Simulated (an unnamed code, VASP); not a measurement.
## TiWN2 in VASP and in the unnamed code

```
Ti W N
1.0
     2.85405    0.00000    0.00000
    -1.42703    2.47168    0.00000
     0.00000    0.00000    5.63998
Ti W N
1 1 2
Direct
  0.00000 0.00000 0.00000
  0.00000 0.00000 0.50000
  0.33333 0.66667 0.24398
  0.66667 0.33333 0.75602
```

Alike in both runs: task relaxation of cell and atoms; functional PBE; k mesh 18 × 18 × 8; occupations gaussian, width 0.1 eV; no spin polarisation.

|  | VASP | unnamed code |
| --- | --- | --- |
| version | VASP 6.6.1 | unnamed code |
| potentials or method | VASP PAW PBE potentials, release 64 (Ti_sv, W_sv, N) | scalar-relativistic, plane waves, PAW |
| plane-wave cutoff (eV) | 600 | 420 |
| valence electrons in the cell | 36 | 36 |

The unnamed code gave:

- gap on the k mesh at the Fermi level, each at its own relaxed structure (eV): none
- relaxed volume (Å³/atom): 9.94
- relaxed length of the cell vector where the two differ most in proportion (Å): 5.633

Question: What did VASP give for the same quantities?

Answer: gap on the k mesh at the Fermi level, each at its own relaxed structure (eV): none; relaxed volume (Å³/atom): 9.96; relaxed length of the cell vector where the two differ most in proportion (Å): 5.637.

A gap of «none» marks a metal or a gap that the smearing closes.

Neither program's run includes spin-orbit coupling.

Run times:

- unnamed code: 67 s of wall time on 1 thread of an Arm Neoverse V2, started by `dft run input.yaml --threads 1 --pin off --max-ram 2560MiB --backend cpu --events-out ev --progress --plain --runs-dir out`.

Each time is that of a single run on a host shared with other jobs, which can slow it. The unnamed code's time covers its whole relaxation, of 6 steps. The unnamed code was a development build.
